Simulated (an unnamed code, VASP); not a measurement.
Two plane-wave programs on SiSe3

```
CELL_PARAMETERS angstrom
2.91720 5.05274 0.00000
-2.91720 5.05274 0.00000
0.00000 0.00000 8.75439
ATOMIC_POSITIONS crystal
Si 0.66667 0.66667 0.25000
Si 0.33333 0.33333 0.75000
Se 0.28527 0.04796 0.25000
Se 0.95204 0.33323 0.75000
Se 0.66677 0.28527 0.25000
Se 0.71473 0.95204 0.75000
Se 0.04796 0.66677 0.25000
Se 0.33323 0.71473 0.75000
```

Alike in both runs: functional PBE; k mesh 4 × 4 × 3; no spin polarisation.

The unnamed code relaxed the structure, and its values are those at the end. VASP's run is a single point on that final structure, the one shown.

```csv
,VASP,unnamed code
version,VASP 6.6.1,unnamed code
potentials or method,"VASP PAW PBE potentials, release 64 (Si, Se)",PAW plane waves
plane-wave cutoff (eV),520,800
occupations,tetrahedron,tetrahedron-uncorrected
valence electrons in the cell,44,104
```

The unnamed code gave:

```
gap on the k mesh at the Fermi level (eV) : none
pressure (GPa)                            : 0.0
rms of the force components (eV/Å)        : 0.000
```

Estimate VASP's values.

gap on the k mesh at the Fermi level (eV): none; pressure (GPa): 0.1; rms of the force components (eV/Å): 0.010.

A gap of «none» marks a metal or a gap that the smearing closes. VASP's potentials hold 44 valence electrons a cell and the unnamed code's 104, so a difference there can come from the potentials and not from the codes. The unnamed code's warnings: band table not solved further, forces under tetrahedra, structure snapped to symmetry.
